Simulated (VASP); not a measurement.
A run of VASP 6.6.1:

Contents of INCAR:

```
  PREC = Accurate
  ENCUT = 500
  EDIFF = 1E-6
  ISMEAR = 0
  SIGMA = 0.1
  LREAL = F
  LASPH = T
  NELM = 120
  ALGO = Normal
  ISIF = 2
  LWAVE = F
  LCHARG = F
  GGA = PE
  NBANDS = 59
  GGA_COMPAT = F
```

KPOINTS

```
Automatic mesh
0
Gamma
  2 2 2
```

POSCAR

```
HfZr3Se8
1.0
    0.0328241038      0.0009825189     -6.5583608045
   -0.0243132383     -7.6464821576      0.0000146491
   -7.1267779197      3.8014054500      0.0265390923
Zr Hf Se
3 1 8
Direct
   -0.0000040044      0.2398774456     -0.0000447619
    0.0000900737      0.7406985210     -0.0000405191
    0.4999274936      0.5021925356      0.0000489200
    0.4999890956      1.0022021018      1.0001331201
    0.8318256090      0.3942483430      0.7781428361
    0.3331402378      0.1393184826      0.7794805078
    0.8288569064      0.8940180937      0.7786616517
    0.3327396438      0.6426781780      0.7793399323
    0.1709100765      0.1129133297      0.2213662406
    0.6674400049      0.8607970903      0.2206378659
    0.1681629408      0.6135563903      0.2217786086
    0.6669219222      0.3574994883      0.2204955980
```

Potentials or basis: VASP PAW PBE potentials, release 64 (Zr_sv, Hf_pv, Se).

Launch:

```console
$ cat potpaw_PBE.64/Zr_sv/POTCAR potpaw_PBE.64/Hf_pv/POTCAR potpaw_PBE.64/Se/POTCAR > POTCAR
$ mpirun -np 1 vasp_std > vasp.out
```

Hardware: 1 thread of Intel Xeon 8481C, on a shared host.

Task: Estimate the wall time of this run.

Result: Run time: 3.2 min on 1 thread of Intel Xeon 8481C, with other jobs on the host, peak memory 0.46 GiB. Counts: scf iterations 16, k points 8.
